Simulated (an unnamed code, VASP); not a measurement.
One calculation of GaP, two programs

File INCAR:

```
SYSTEM = GaP
ALGO = Normal
EDIFF = 1E-7
ENCUT = 520
ISIF = 2
ISMEAR = 0
LASPH = .TRUE.
LCHARG = .TRUE.
LELF = .TRUE.
LREAL = .FALSE.
LVHAR = .TRUE.
LWAVE = .FALSE.
NBANDS = 26
NELM = 60
PREC = Accurate
SIGMA = 0.05
```

The input KPOINTS:

```
k-points
0
G
  9 9 9
  0 0 0
```

The input POSCAR:

```
GaP
1.0
    1.9075924172      1.1013489956      6.7310034306
   -1.9075924172      1.1013489956      6.7310034306
    0.0000000000     -2.2026979912      6.7310034306
Ga P
2 2
Direct
    0.4359784395      0.4359784395      0.4359784395
    0.5640215605      0.5640215605      0.5640215605
    0.0580350955      0.0580350955      0.0580350955
    0.9419649045      0.9419649045      0.9419649045
```

Input for the unnamed code:

```yaml
crystal:
  lattice:
    - [1.9075924172, 1.1013489956, 6.7310034306]
    - [-1.9075924172, 1.1013489956, 6.7310034306]
    - [0.0, -2.2026979912, 6.7310034306]
  atoms:
    - { symbol: Ga, position: [0.4359784395, 0.4359784395, 0.4359784395] }
    - { symbol: Ga, position: [0.5640215605, 0.5640215605, 0.5640215605] }
    - { symbol: P, position: [0.0580350955, 0.0580350955, 0.0580350955] }
    - { symbol: P, position: [0.9419649045, 0.9419649045, 0.9419649045] }
basis:
  ecutwfc: 420
kpoints:
  mp_grid: { grid: [9, 9, 9] }
hamiltonian:
  xc: lda
  pseudopotentials: { kind: paw, paw: { folder: soft_1 } }
scf:
  occupations: { method: gaussian, width: 0.05 }
output:
  forces: true
  stress: true
  eigenvalues: true
```

Alike in both runs: task single point; functional LDA; k mesh 9 × 9 × 9; occupations gaussian, width 0.05 eV; no spin polarisation.

```csv
,VASP,unnamed code
version,VASP 6.6.1,unnamed code
potentials or method,"VASP PAW LDA potentials, release 64 (Ga_d, P)","scalar-relativistic, plane waves, PAW"
plane-wave cutoff (eV),520,420
valence electrons in the cell,36,36
```

|  | VASP | unnamed code | unnamed code less VASP |
| --- | --- | --- | --- |
| gap on the k mesh at the Fermi level (eV) | 0.50 | 0.49 | -0.011 |
| least direct gap on the mesh (eV) | 0.58 | 0.56 | -0.023 |
| pressure (GPa) | -5.4 | -5.4 | -0.07 |
| traceless stress, the component that is largest in VASP (GPa) | -6.89 | -6.84 | +0.049 |
| rms of the force components (eV/Å) | 0.236 | 0.225 | -0.0108 |

The unnamed code warns that its potentials were made for another functional, while VASP's fit it. LDA's correlation is that of Perdew and Zunger in VASP and of Perdew and Wang (1992) in the unnamed code. Atom by atom the forces differ by 0.011 eV/Å (rms over components).

Run times:

- unnamed code: 8.3 s of wall time on 1 thread of an Intel Xeon Platinum 8259CL (Skylake/Cascade Lake), started by `dft run input.yaml --threads 1 --pin off --max-ram 2048MiB --backend cpu --events-out ev --progress --plain --runs-dir out`.

Each time is that of a single run on a shared host, so it is rough. A run may also have computed things that aren't shown. The unnamed code was a development build.
